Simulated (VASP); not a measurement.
W9S16 (a cell with a defect), 25 atoms in the cell. The cell holds a defect, 25 atoms: a = 6.308 Å, b = 6.308 Å, c = 12.145 Å, α = 90.00°, β = 90.00°, γ = 120.00°.  This cell differs from its parent crystal: with an interstitial atom, then relaxed in part.

| Item | Value |
| --- | --- |
| Program | VASP 6.6.1 |
| Task | single point |
| Functional | PBE |
| Dispersion | D3(BJ) |
| Potentials or basis | VASP PAW PBE potentials, release 64 (W_sv, S) |
| Cutoff | 520 eV |
| k mesh | 3 × 3 × 2, shifted |
| Occupations | gaussian, width 0.01 eV |
| Spin | collinear spin |
| Starting moments | [0.0, 0.0, 0.0, 0.0, 0.0, 0.0, 0.0, 0.0, 0.143, 0.143, 0.143, 0.143, 0.0, 0.0, 0.0, 0.0, 0.0, 0.0, 0.0, 0.0, 0.0, 0.143, 0.0, 0.143, 0.143] μB |
| Dipole correction | no |
| Charge | 1 |
| Further INCAR settings | LREAL = Auto; ALGO = Normal; EDIFF = 1e-07; NBANDS = 133; NELECT = 221.0 |

Potentials or basis: VASP PAW PBE potentials, release 64 (W_sv, S).

The run is started by

```bash
$ cat potpaw_PBE.64/W_sv/POTCAR potpaw_PBE.64/S/POTCAR > POTCAR
$ mpirun -np 1 vasp_std > vasp.out
```

Hardware: 1 × NVIDIA H100 80GB with 1 thread of AMD EPYC 7R13 Processor (Zen 3) (shared host).

Q: Estimate the wall time of this run.

A: It took 5.7 min on 1 × NVIDIA H100 80GB with 1 thread of AMD EPYC 7R13 Processor (Zen 3), on a shared host, peak memory 1.9 GiB. Counts: scf iterations 24, k points 9.
